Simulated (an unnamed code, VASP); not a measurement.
One calculation of TiO2, two programs

File POSCAR:

```
TiO2
1.0
    5.1710000000      0.0000000000      0.0000000000
    0.0000000000      9.2110000000      0.0000000000
    0.0000000000      0.0000000000      5.4720000000
Ti O
8 16
Direct
    0.1386810192      0.1289815616      0.9059313481
    0.6386810192      0.3710184384      0.0940686519
    0.8613189808      0.6289815616      0.5940686519
    0.3613189808      0.8710184384      0.4059313481
    0.8613189808      0.8710184384      0.0940686519
    0.3613189808      0.6289815616      0.9059313481
    0.1386810192      0.3710184384      0.4059313481
    0.6386810192      0.1289815616      0.5940686519
    0.8167678433      0.0097996959      0.8511142706
    0.3167678433      0.4902003041      0.1488857294
    0.1832321567      0.5097996959      0.6488857294
    0.6832321567      0.9902003041      0.3511142706
    0.1832321567      0.9902003041      0.1488857294
    0.6832321567      0.5097996959      0.8511142706
    0.8167678433      0.4902003041      0.3511142706
    0.3167678433      0.0097996959      0.6488857294
    0.4642217246      0.2296996220      0.8919702428
    0.9642217246      0.2703003780      0.1080297572
    0.5357782754      0.7296996220      0.6080297572
    0.0357782754      0.7703003780      0.3919702428
    0.5357782754      0.7703003780      0.1080297572
    0.0357782754      0.7296996220      0.8919702428
    0.4642217246      0.2703003780      0.3919702428
    0.9642217246      0.2296996220      0.6080297572
```

INCAR.step1

```
PREC     = Accurate       # precision mode
ENCUT    = 520            # plane-wave cutoff, eV
ISMEAR   = -1             # smearing method
SIGMA    = 0.02           # smearing width, eV
LREAL    = Auto         
LASPH    = True           # aspherical terms in the spheres
NELM     = 100            # most SCF steps
NBANDS   = 114            # bands
GGA      = PE             # functional
ALGO     = Normal         # electronic algorithm
EDIFF    = 1E-4           # SCF threshold, eV
LWAVE    = True           # write WAVECAR
LCHARG   = False          # write CHGCAR
KPAR     = 4
```

The input INCAR.step2:

```
PREC     = Accurate       # precision mode
ENCUT    = 520            # plane-wave cutoff, eV
EDIFF    = 1E-8           # SCF threshold, eV
ISMEAR   = -1             # smearing method
SIGMA    = 0.02           # smearing width, eV
LREAL    = Auto         
LASPH    = True           # aspherical terms in the spheres
NELM     = 100            # most SCF steps
ALGO     = Normal         # electronic algorithm
ISIF     = 2              # what is computed and relaxed
LWAVE    = False          # write WAVECAR
LCHARG   = False          # write CHGCAR
METAGGA  = R2SCAN         # meta-GGA
LMIXTAU  = True         
LEFG     = True         
NBANDS   = 114            # bands
ISTART   = 1            
KPAR     = 4
```

Contents of KPOINTS:

```
Automatic mesh
0
Gamma
  5 3 5
```

Input for the unnamed code:

```yaml
crystal:
  lattice:
    - [5.171, 0.0, 0.0]
    - [0.0, 9.211, 0.0]
    - [0.0, 0.0, 5.472]
  atoms:
    - { symbol: Ti, position: [0.1386810192, 0.1289815616, 0.9059313481] }
    - { symbol: Ti, position: [0.6386810192, 0.3710184384, 0.0940686519] }
    - { symbol: Ti, position: [0.8613189808, 0.6289815616, 0.5940686519] }
    - { symbol: Ti, position: [0.3613189808, 0.8710184384, 0.4059313481] }
    - { symbol: Ti, position: [0.8613189808, 0.8710184384, 0.0940686519] }
    - { symbol: Ti, position: [0.3613189808, 0.6289815616, 0.9059313481] }
    - { symbol: Ti, position: [0.1386810192, 0.3710184384, 0.4059313481] }
    - { symbol: Ti, position: [0.6386810192, 0.1289815616, 0.5940686519] }
    - { symbol: O, position: [0.8167678433, 0.0097996959, 0.8511142706] }
    - { symbol: O, position: [0.3167678433, 0.4902003041, 0.1488857294] }
    - { symbol: O, position: [0.1832321567, 0.5097996959, 0.6488857294] }
    - { symbol: O, position: [0.6832321567, 0.9902003041, 0.3511142706] }
    - { symbol: O, position: [0.1832321567, 0.9902003041, 0.1488857294] }
    - { symbol: O, position: [0.6832321567, 0.5097996959, 0.8511142706] }
    - { symbol: O, position: [0.8167678433, 0.4902003041, 0.3511142706] }
    - { symbol: O, position: [0.3167678433, 0.0097996959, 0.6488857294] }
    - { symbol: O, position: [0.4642217246, 0.229699622, 0.8919702428] }
    - { symbol: O, position: [0.9642217246, 0.270300378, 0.1080297572] }
    - { symbol: O, position: [0.5357782754, 0.729699622, 0.6080297572] }
    - { symbol: O, position: [0.0357782754, 0.770300378, 0.3919702428] }
    - { symbol: O, position: [0.5357782754, 0.770300378, 0.1080297572] }
    - { symbol: O, position: [0.0357782754, 0.729699622, 0.8919702428] }
    - { symbol: O, position: [0.4642217246, 0.270300378, 0.3919702428] }
    - { symbol: O, position: [0.9642217246, 0.229699622, 0.6080297572] }
kpoints:
  mp_grid: { grid: [5, 3, 5] }
scf:
  occupations: { method: fermi_dirac, width: 0.02 }
hamiltonian:
  xc: r2scan
  pseudopotentials: { kind: paw, frozen_core: stored }
output:
  forces: true
  stress: true
  populations: true
  efg: { quadrupole_moments_barn: { Ti: 0.247, O: -0.02558 } }
```

Alike in both runs: task electric field gradients; functional r2SCAN; k mesh 5 × 3 × 5; occupations fermi-dirac, width 0.02 eV; no spin polarisation.

|  | VASP | unnamed code |
| --- | --- | --- |
| version | VASP 6.6.1 | unnamed code |
| potentials or method | VASP PAW PBE potentials, release 64 (Ti_sv, O) | plane-wave PAW, scalar-relativistic |
| plane-wave cutoff (eV) | 520 | 500 |
| valence electrons in the cell | 192 | 192 |

The unnamed code gave:

| Quantity | Value |
| --- | --- |
| gap on the k mesh at the Fermi level (eV) | 2.73 |
| pressure (GPa) | -3.0 |
| traceless stress, the component that is largest in VASP (GPa) | -0.56 |
| rms of the force components (eV/Å) | 0.043 |
| size of Vzz on the site where it differs most (V/Å²) | 22.7 |

Problem. Which values does VASP return?

Solution. gap on the k mesh at the Fermi level (eV): 2.75; pressure (GPa): -1.7; traceless stress, the component that is largest in VASP (GPa): -0.56; rms of the force components (eV/Å): 0.055; size of Vzz on the site where it differs most (V/Å²): 20.2.

VASP's potentials were made for PBE, not for r2SCAN. Atom by atom the forces differ by 0.049 eV/Å (rms over components).

Cost of the runs:

- unnamed code: 52 s of wall time on 1 thread of an AMD EPYC 9R14 (Zen 4), started by `dft run input.yaml --threads 1 --pin off --max-ram 3072MiB --backend cpu --events-out ev --progress --plain --runs-dir out`.

Each run was timed once on a host shared with other jobs, which can slow it. A run may also have computed things that aren't shown. The unnamed code was a development build. These times show the scale of the cost.
